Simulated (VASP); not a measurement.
Input of a VASP 6.6.1 run:

File POSCAR:

```
NaCl
1.0
    0.0000000000      2.3135166534      2.3135166534
    2.3135166534      0.0000000000      2.3135166534
    2.3135166534      2.3135166534      0.0000000000
Na Cl
1 1
Direct
    0.0000000000      0.0000000000      0.0000000000
    0.5000000000      0.5000000000      0.5000000000
```

INCAR.step1

```
SYSTEM = NaCl
  ALGO = Normal
  EDIFF = 1E-5
  ENCUT = 550
  GGA = PE
  GGA_COMPAT = .FALSE.
  ISMEAR = 0
  LASPH = .TRUE.
  LCHARG = .FALSE.
  LREAL = .FALSE.
  LWAVE = .TRUE.
  NBANDS = 14
  NELM = 120
  PREC = Accurate
  SIGMA = 0.02
```

INCAR.step2

```
SYSTEM = NaCl
  ALGO = Normal
  BPARAM = 11.95
  CPARAM = 0.0093
  EDIFF = 1E-6
  ENCUT = 550
  GGA_COMPAT = .FALSE.
  ISIF = 2
  ISMEAR = 0
  ISTART = 1
  IVDW_NL = 2
  LASPH = .TRUE.
  LCHARG = .FALSE.
  LMIXTAU = .TRUE.
  LREAL = .FALSE.
  LUSE_VDW = .TRUE.
  LWAVE = .FALSE.
  METAGGA = R2SCAN
  NBANDS = 14
  NELM = 120
  PREC = Accurate
  SIGMA = 0.02
```

KPOINTS

```
k-points
0
G
  12 12 12
  0 0 0
```

Potentials or basis: VASP PAW PBE potentials, release 64 (Na_pv, Cl).

Run with:

```sh
$ cat potpaw_PBE.64/Na_pv/POTCAR potpaw_PBE.64/Cl/POTCAR > POTCAR
$ cp INCAR.step1 INCAR
$ mpirun -np 1 vasp_std > vasp.out
$ cp INCAR.step2 INCAR
$ mpirun -np 1 vasp_std > vasp.out
```

(1) Estimate the pressure.

(2) What does it give for the band gap on the k mesh?

## Answers

(1) 59.8 GPa.

(2) 6.97 eV (least direct gap 8.44 eV).

Caveat: the cell stands under pressure; the PAW data sets were made with another functional, which shifts forces and pressure a little.

Run time: the VASP run behind this (2 atoms in its input) took 3.6 min on one MPI rank of Intel Xeon 8481C. The host was shared, so the time is rough.
